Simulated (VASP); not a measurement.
A run of VASP 6.6.1 is set up as follows.

INCAR

```
SYSTEM = ReS
  ALGO = Normal
  EDIFF = 1E-6
  ENCUT = 600
  GGA = PS
  GGA_COMPAT = .FALSE.
  ISIF = 2
  ISMEAR = 0
  LASPH = .TRUE.
  LCHARG = .FALSE.
  LREAL = .FALSE.
  LWAVE = .FALSE.
  NBANDS = 14
  NELM = 120
  PREC = Accurate
  SIGMA = 0.1
```

File KPOINTS:

```
k-points
0
G
  14 14 14
  0 0 0
```

Contents of POSCAR:

```
ReS
1.0
    0.0000000000      2.4331075942      2.4331075942
    2.4331075942      0.0000000000      2.4331075942
    2.4331075942      2.4331075942      0.0000000000
Re S
1 1
Direct
    0.0000000000      0.0000000000      0.0000000000
    0.5000000000      0.5000000000      0.5000000000
```

Potentials or basis: VASP PAW PBE potentials, release 64 (Re, S).

Run with:

```console
$ cat potpaw_PBE.64/Re/POTCAR potpaw_PBE.64/S/POTCAR > POTCAR
$ mpirun -np 1 vasp_std > vasp.out
```

Problem. Estimate the pressure.

Solution. 2.0 GPa.

Problem. Estimate the band gap on the k mesh.

Solution. Zero (an odd number of electrons rules out a gap without spin polarisation).

Caveat: the PAW data sets were made with another functional, which shifts forces and pressure a little; spin-orbit coupling is left out, which moves the levels of the heavy elements; an odd number of electrons without spin polarisation forces a metal; a magnetic or distorted state may lie lower.

The PBEsol single point behind this (2 atoms in its input) took 50 s on one MPI rank of Intel Xeon 8481C. The host was shared with other jobs.
